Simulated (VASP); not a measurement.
# InSe in VASP: single point with PBEsol+D4

Aim: the single point of InSe with PBEsol+D4.

Program: VASP 6.6.1. These are calculated values, not measurements. Logs are shortened: lines on timing, memory, paths and dates and some standing lists are left out, and cuts for length are marked.

### 1 The cell of the first run

The cell holds a slab with vacuum, 4 atoms: a = 3.966 Å, b = 3.966 Å, c = 30.310 Å, α = 90.00°, β = 90.00°, γ = 120.00°.

### 2 Single point, PBEsol+D4

File INCAR:

```
SYSTEM = InSe
  ALGO = Normal
  DIPOL = 0.5 0.5 0.340
  EDIFF = 1E-6
  ENCUT = 400
  GGA = PS
  GGA_COMPAT = .FALSE.
  IDIPOL = 3
  ISIF = 2
  ISMEAR = 0
  IVDW = 13
  LASPH = .TRUE.
  LCHARG = .FALSE.
  LDIPOL = .TRUE.
  LREAL = .FALSE.
  LWAVE = .FALSE.
  NBANDS = 27
  NELM = 120
  NELMDL = -8
  PREC = Accurate
  SIGMA = 0.04
```

File KPOINTS:

```
k-points
0
G
  12 12 1
  0 0 0
```

File POSCAR:

```
InSe
1.0
    3.9664110502      0.0000000000      0.0000000000
   -1.9832055251      3.4350127313      0.0000000000
    0.0000000000      0.0000000000     30.3100000000
Se In
2 2
Direct
    0.6666666667      0.3333333333      0.2514267656
    0.6666666667      0.3333333333      0.4277822946
    0.3333333333      0.6666666667      0.2941081514
    0.3333333333      0.6666666667      0.3851564147
```

Potentials or basis: VASP PAW PBE potentials, release 64 (Se, In_d).

Command:

```console
$ cat potpaw_PBE.64/Se/POTCAR potpaw_PBE.64/In_d/POTCAR > POTCAR
$ mpirun -np 1 vasp_std > vasp.out
```

OUTCAR:

```text
SYSTEM = InSe
   EDIFF = 1E-6
   ENCUT = 400
   GGA = PS
   ISIF = 2
   ISMEAR = 0
   IVDW = 13
   LASPH = .TRUE.
   LREAL = .FALSE.
   NELM = 120
   NELMDL = -8
   PREC = Accurate

 ion  position               nearest neighbor table
   1  0.667  0.333  0.251-   3 2.63   3 2.63   3 2.63
   2  0.667  0.333  0.428-   4 2.63   4 2.63   4 2.63
   3  0.333  0.667  0.294-   1 2.63   1 2.63   1 2.63   4 2.76
   4  0.333  0.667  0.385-   2 2.63   2 2.63   2 2.63   3 2.76

  LATTYP: Found a hexagonal cell.
 ALAT       =     3.9664110502
 C/A-ratio  =     7.6416689083

  Lattice vectors:

 A1 = (   3.9664110502,   0.0000000000,   0.0000000000)
 A2 = (  -1.9832055251,   3.4350127313,   0.0000000000)
 A3 = (   0.0000000000,   0.0000000000,  30.3100000000)

Analysis of symmetry for initial positions (statically):
=====================================================================
 Subroutine PRICEL returns:
 Original cell was already a primitive cell.

 Routine SETGRP: Setting up the symmetry group for a
 hexagonal supercell.

 Subroutine GETGRP returns: Found  6 space group operations
 (whereof  6 operations were pure point group operations)
 out of a pool of 24 trial point group operations.

The static configuration has the point symmetry C_3v.

Analysis of symmetry for dynamics (positions and initial velocities):
=====================================================================
 Subroutine PRICEL returns:
 Original cell was already a primitive cell.

 Routine SETGRP: Setting up the symmetry group for a
 hexagonal supercell.

 Subroutine GETGRP returns: Found  6 space group operations
 (whereof  6 operations were pure point group operations)
 out of a pool of 24 trial point group operations.

The dynamic configuration has the point symmetry C_3v.

 Subroutine INISYM returns: Found  6 space group operations
 (whereof  6 operations are pure point group operations),
 and found     1 'primitive' translations

----------------------------------------------------------------------------------------

                                     Primitive cell

  volume of cell :     412.9638

  direct lattice vectors                    reciprocal lattice vectors
     3.966411050  0.000000000  0.000000000     0.252117087  0.145559868  0.000000000
    -1.983205525  3.435012731  0.000000000     0.000000000  0.291119736  0.000000000
     0.000000000  0.000000000 30.310000000     0.000000000  0.000000000  0.032992412

  length of vectors
     3.966411050  3.966411050 30.310000000     0.291119736  0.291119736  0.032992412

  position of ions in fractional coordinates (direct lattice)
     0.666666667  0.333333333  0.251426766
     0.666666667  0.333333333  0.427782295
     0.333333333  0.666666667  0.294108151
     0.333333333  0.666666667  0.385156415

  ion indices of the primitive-cell ions
   primitive index   ion index
                 1           1
                 2           2
                 3           3
                 4           4

----------------------------------------------------------------------------------------

 KPOINTS: k-points

Automatic generation of k-mesh.
 Grid dimensions read from file:
 generate k-points for:   12   12    1

 Generating k-lattice:

  Cartesian coordinates                     Fractional coordinates (reciprocal lattice)
     0.021009757  0.012129989  0.000000000     0.083333333  0.000000000  0.000000000
     0.000000000  0.024259978  0.000000000     0.000000000  0.083333333  0.000000000
     0.000000000  0.000000000  0.032992412     0.000000000  0.000000000  1.000000000

  Length of vectors
     0.024259978  0.024259978  0.032992412

  Shift w.r.t. Gamma in fractional coordinates (k-lattice)
     0.000000000  0.000000000  0.000000000

 Subroutine IBZKPT returns following result:
 ===========================================

 Found     19 irreducible k-points:

 Following reciprocal coordinates:
            Coordinates               Weight
  0.000000  0.000000  0.000000      1.000000
  0.083333  0.000000  0.000000      6.000000
  0.166667 -0.000000  0.000000      6.000000
  0.250000  0.000000  0.000000      6.000000
  0.333333  0.000000  0.000000      6.000000
  0.416667  0.000000  0.000000      6.000000
[... 11 lines left out ...]
  0.333333  0.250000  0.000000     12.000000
  0.333333  0.333333  0.000000      2.000000
   k-points           NKPTS =     19   k-points in BZ     NKDIM =     19   number of bands    NBANDS=     27
   number of dos      NEDOS =    301   number of ions     NIONS =      4
   total plane-waves  NPLWV = 156800
   dimension x,y,z NGX =    28 NGY =   28 NGZ =  200
   dimension x,y,z NGXF=    56 NGYF=   56 NGZF=  400
   ions per type =               2   2
   NGX,Y,Z   is equivalent  to a cutoff of  11.74, 11.74, 10.97 a.u.
   NGXF,Y,Z  is equivalent  to a cutoff of  23.47, 23.47, 21.94 a.u.
 SYSTEM =  InSe
   PREC   = accura    normal or accurate (medium, high low for compatibility)
   ISTART =      0    job   : 0-new  1-cont  2-samecut
   ICHARG =      2    charge: 1-file 2-atom 10-const
   ISPIN  =      1    spin polarized calculation?
   LNONCOLLINEAR =      F non collinear calculations
   LSORBIT =      F    spin-orbit coupling
   LASPH  =      T    aspherical Exc in radial PAW
   ENCUT  =  400.0 eV  29.40 Ry    5.42 a.u.   6.47  6.47 49.43*2*pi/ulx,y,z
   NELM   =    120;   NELMIN=  2; NELMDL= -8     # of ELM steps
   EDIFF  = 0.1E-05   stopping-criterion for ELM
   LREAL  =      F    real-space projection
   EDIFFG = 0.1E-04   stopping-criterion for IOM
   NSW    =      0    number of steps for IOM
   IBRION =     -1    ionic relax: 0-MD 1-quasi-New 2-CG
   NFREE  =      0    steps in history (QN), initial steepest desc. (CG)
   ISIF   =      2    stress and relaxation
   ISYM   =      2    0-nonsym 1-usesym 2-fastsym
   POTIM  = 0.5000    time-step for ionic-motion
   TEBEG  =    0.0;   TEEND  =   0.0 temperature during run
   PSTRESS=    0.0 pullay stress
   NELECT =      38.0000    total number of electrons
   NUPDOWN=      -1.0000    fix difference up-down
   EMIN   =  10.00;   EMAX   =-10.00  energy-range for DOS
   EFERMI =   0.00;   METHOD = LEGACY
   ISMEAR =     0;   SIGMA  =   0.04  broadening in eV -4-tet -1-fermi 0-gaus
   EFERMI_NEDOS =   21; number of points for ismear=-14 and -15
   IALGO  =     38    algorithm
   IMIX   =      4    mixing-type and parameters
     AMIX     =   0.40;   BMIX     =  1.00
     AMIX_MAG =   1.60;   BMIX_MAG =  1.00
  volume/ion in A,a.u.               =     103.24       696.70
  Fermi-wavevector in a.u.,A,eV,Ry     =   0.739092  1.396682  7.432284  0.546257
  Thomas-Fermi vector in A             =   1.833172
   LORBIT       =      0    0 simple, 1 ext, 2 COOP (PROOUT), +10 PAW based schemes
   GGA     = PS    functional components
   LHFCALC =     F    Hartree Fock is set to
   AEXX    =    0.0000 exact exchange contribution
   IVDW    =    13    specifies the selected vdW correction
   LEPSILON=     F    determine dielectric tensor
   LRPA    =     F    only Hartree local field effects (RPA)
 non-spin polarized calculation
 Gauss-broadening in eV      SIGMA  =   0.04
  energy-cutoff  :      400.00
  volume of cell :      412.96
 maximum number of plane-waves:      7587
 NGX is ok and might be reduce to    28
   NGX = 13   NGY = 13   NGZ = 99

 dipolmoment           0.000000      0.000000      0.000000 electrons x Angstroem

 number of electron      38.0000008 magnetization

 dipolmoment           0.000000      0.000000     -0.000282 electrons x Angstroem

 Free energy of the ion-electron system (eV)
  ---------------------------------------------------
  ext. energy  EPLUGINS =         0.00000000
  ---------------------------------------------------
  free energy    TOTEN  =       -15.55313719 eV

  energy without entropy =      -15.55313719  energy(sigma->0) =      -15.55313719

 E-fermi :  -3.2489     XC(G=0):  -2.8667

 val. band max:       -3.4353579709   @ k =   0.1667  -0.0000   0.0000
 cond. band min:      -1.6750840077   @ k =   0.0000   0.0000   0.0000
 fundamental gap:      1.7602739631
 Fermi energy:        -3.2489113807

 k-point     1 :       0.0000    0.0000    0.0000
  band No.  band energies     occupation
      1     -17.3856      2.00000
      2     -17.1801      2.00000
      3     -17.1801      2.00000
      4     -17.0868      2.00000
      5     -17.0868      2.00000
      6     -17.0772      2.00000
[... 19 lines left out ...]
     26       2.7140      0.00000
     27       2.8896      0.00000

 k-point     2 :       0.0833    0.0000    0.0000
  band No.  band energies     occupation
      1     -17.3855      2.00000
      2     -17.2113      2.00000
      3     -17.1789      2.00000
      4     -17.1247      2.00000
      5     -17.0813      2.00000
      6     -17.0796      2.00000
[... 19 lines left out ...]
     26       2.7324      0.00000
     27       2.8025      0.00000

 k-point     3 :       0.1667   -0.0000    0.0000
  band No.  band energies     occupation
      1     -17.3912      2.00000
      2     -17.2758      2.00000
      3     -17.2075      2.00000
      4     -17.1767      2.00000
      5     -17.0857      2.00000
      6     -17.0662      2.00000
[... 19 lines left out ...]
     26       2.6755      0.00000
     27       3.0481      0.00000

 k-point     4 :       0.2500    0.0000    0.0000
  band No.  band energies     occupation
      1     -17.4248      2.00000
      2     -17.3167      2.00000
      3     -17.2934      2.00000
      4     -17.1759      2.00000
      5     -17.0940      2.00000
      6     -17.0456      2.00000
[... 19 lines left out ...]
     26       2.9351      0.00000
     27       3.4609      0.00000

 k-point     5 :       0.3333    0.0000    0.0000
  band No.  band energies     occupation
      1     -17.4785      2.00000
      2     -17.3623      2.00000
      3     -17.3231      2.00000
      4     -17.1767      2.00000
      5     -17.1022      2.00000
      6     -17.0250      2.00000
[... 19 lines left out ...]
     26       3.3651      0.00000
     27       4.0451      0.00000

 k-point     6 :       0.4167    0.0000    0.0000
  band No.  band energies     occupation
      1     -17.5186      2.00000
      2     -17.4059      2.00000
      3     -17.3212      2.00000
      4     -17.1781      2.00000
      5     -17.1081      2.00000
      6     -17.0100      2.00000
[... 294 lines left out ...]
      1     -17.5305      2.00000
      2     -17.4239      2.00000
      3     -17.3191      2.00000
      4     -17.1932      2.00000
      5     -17.0953      2.00000
      6     -17.0161      2.00000
[... 19 lines left out ...]
     26       4.2191      0.00000
     27       4.7930      0.00000

 k-point    17 :       0.2500    0.2500    0.0000
  band No.  band energies     occupation
      1     -17.5149      2.00000
      2     -17.4091      2.00000
      3     -17.3207      2.00000
      4     -17.1957      2.00000
      5     -17.0880      2.00000
      6     -17.0268      2.00000
[... 19 lines left out ...]
     26       4.1496      0.00000
     27       4.3040      0.00000

 k-point    18 :       0.3333    0.2500    0.0000
  band No.  band energies     occupation
      1     -17.5288      2.00000
      2     -17.4256      2.00000
      3     -17.3186      2.00000
      4     -17.2013      2.00000
      5     -17.0836      2.00000
      6     -17.0275      2.00000
[... 19 lines left out ...]
     26       4.4705      0.00000
     27       4.5033      0.00000

 k-point    19 :       0.3333    0.3333    0.0000
  band No.  band energies     occupation
      1     -17.5316      2.00000
      2     -17.4301      2.00000
      3     -17.3179      2.00000
      4     -17.2053      2.00000
      5     -17.0770      2.00000
      6     -17.0336      2.00000
[... 19 lines left out ...]
     26       4.3651      0.00000
     27       4.7022      0.00000

------------------------ aborting loop because EDIFF is reached ----------------------------------------

 vacuum level on the upper side and lower side of the slab       (xc-potential included)        -0.010        -0.007

  DFT-D4 for vdW energy calculation

  Edisp (eV):   -0.54390

  FORCE on cell =-STRESS in cart. coord.  units (eV):
  Direction    XX          YY          ZZ          XY          YZ          ZX
  --------------------------------------------------------------------------------------
  -------------------------------------------------------------------------------------
  Total       0.04006     0.04006     0.03400     0.00000     0.00000     0.00000
  in kB       0.15543     0.15543     0.13192     0.00000     0.00000     0.00000
  external pressure =        0.15 kB  Pullay stress =        0.00 kB

 VOLUME and BASIS-vectors are now :
 -----------------------------------------------------------------------------
  energy-cutoff  :      400.00
  volume of cell :      412.96
      direct lattice vectors                 reciprocal lattice vectors
     3.966411050  0.000000000  0.000000000     0.252117087  0.145559868  0.000000000
    -1.983205525  3.435012731  0.000000000     0.000000000  0.291119736  0.000000000
     0.000000000  0.000000000 30.310000000     0.000000000  0.000000000  0.032992412

 POSITION                                       TOTAL-FORCE (eV/Angst)
 -----------------------------------------------------------------------------------
      1.98321      1.14500      7.62075         0.000000     -0.000000     -0.021446
      1.98321      1.14500     12.96608         0.000000      0.000000      0.032884
     -0.00000      2.29001      8.91442         0.000000     -0.000000      0.018892
     -0.00000      2.29001     11.67409        -0.000000     -0.000000     -0.030329
 -----------------------------------------------------------------------------------
    total drift:                                0.000001     -0.000001      0.001118

  FREE ENERGIE OF THE ION-ELECTRON SYSTEM (eV)
  ---------------------------------------------------
  free  energy   TOTEN  =       -16.0970348325 eV

  energy  without entropy=      -16.0970348325  energy(sigma->0) =      -16.09703483

 vacuum level on the upper side and lower side of the slab         2.588         2.592
```

It took 6 min on 1 thread of Intel Xeon 8481C, shared host; peak memory 0.46 GiB.

What came out:

| Quantity | Value |
| --- | --- |
| Free energy | -16.0970 eV |
| Largest force | 0.033 eV/Å |
| Band gap on the k mesh | 1.76 eV (least direct gap 1.84 eV) |
| Dispersion energy per atom | -0.136 eV |

Forces on the atoms (eV/Å):
```
Se   0.000  0.000 -0.021
Se   0.000  0.000  0.033
In   0.000  0.000  0.019
In   0.000  0.000 -0.030
```

Levels at points of the mesh, in eV from the valence-band top:
```csv
k point,band 16,band 17,band 18,band 19,band 20,band 21,band 22,band 23
"(0.00, 0.00, 0.00)",-0.37,-0.29,-0.29,-0.08,1.76,2.93,5.21,5.21
"(0.50, 0.00, 0.00)",-1.57,-1.49,-1.30,-0.96,2.32,2.43,4.19,4.55
```

Caveat: the PAW data sets were made with another functional, which shifts forces and pressure a little; spin-orbit coupling is left out, which moves the levels of the heavy elements.
